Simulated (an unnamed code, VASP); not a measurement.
## Two plane-wave programs on Ta

Contents of POSCAR:

```
Ta
1.0
   -1.5687160000      1.5687160000      1.5687160000
    1.5687160000     -1.5687160000      1.5687160000
    1.5687160000      1.5687160000     -1.5687160000
Ta
1
Direct
    0.0000000000      0.0000000000      0.0000000000
```

Contents of INCAR.step1:

```
SYSTEM = Ta
PREC = Accurate ; ENCUT = 520
ISMEAR = 0 ; SIGMA = 0.15
LREAL = .False. ; LASPH = .True.
NELM = 100 ; NBANDS = 12
GGA = PE ; ALGO = Normal
EDIFF = 1E-4 ; LWAVE = .True.
LCHARG = .False.
```

Contents of INCAR.step2:

```
SYSTEM = Ta
PREC = Accurate ; ENCUT = 520
EDIFF = 1E-6 ; ISMEAR = 0
SIGMA = 0.15 ; LREAL = .False.
LASPH = .True. ; NELM = 100
ALGO = Normal ; ISIF = 2
LWAVE = .False. ; LCHARG = .False.
METAGGA = R2SCAN ; LMIXTAU = .True.
NBANDS = 12 ; ISTART = 1
```

The input KPOINTS:

```
regular mesh
0
Gamma
  20 20 20
  0 0 0
```

Input for the unnamed code:

```yaml
crystal:
  lattice:
    - [-1.568716, 1.568716, 1.568716]
    - [1.568716, -1.568716, 1.568716]
    - [1.568716, 1.568716, -1.568716]
  atoms:
    - { symbol: Ta, position: [0.0, 0.0, 0.0] }
basis:
  ecutwfc: 500
kpoints:
  mp_grid: { grid: [20, 20, 20] }
hamiltonian:
  xc: r2scan
scf:
  occupations: { method: gaussian, width: 0.15 }
output:
  forces: true
  stress: true
  eigenvalues: true
```

Change from the starting cell: strain -0.050 along x and y, -0.050 along z, atoms carried along.

Alike in both runs: task single point; functional r2SCAN; k mesh 20 × 20 × 20; occupations gaussian, width 0.15 eV; no spin polarisation.

```csv
,VASP,unnamed code
version,VASP 6.6.1,unnamed code
potentials or method,"VASP PAW PBE potentials, release 64 (Ta_pv)","scalar-relativistic, plane waves, PAW"
plane-wave cutoff (eV),520,500
valence electrons in the cell,11,13
```

```csv
,VASP,unnamed code,unnamed code less VASP
gap on the k mesh at the Fermi level (eV),none,none,-
pressure (GPa),43.4,42.2,-1.29
```

VASP's potentials were made for PBE, not for r2SCAN. A gap of «none» marks a metal or a gap that the smearing closes. Both programs put the cell under a high pressure, so it lies far from rest at this level. VASP's potentials hold 11 valence electrons a cell and the unnamed code's 13, so a difference there can come from the potentials and not from the codes.

Neither program's run includes spin-orbit coupling.

How long it took:

|  | unnamed code | VASP |
| --- | --- | --- |
| wall time | 6.5 s | not given |
| run on | 1 thread | 1 core |
| processor | Arm Neoverse V1 | Intel Xeon 6975P-C (Granite Rapids) |
| launch command | `dft run input.yaml --threads 1 --pin off --max-ram 2560MiB --backend cpu --events-out ev --progress --plain --runs-dir out` | `mpirun -np 1 vasp_std > vasp.out` |

Each time is that of a single run on a host shared with other jobs, which can slow it. A time includes anything else that the run computed. The unnamed code was a development build.
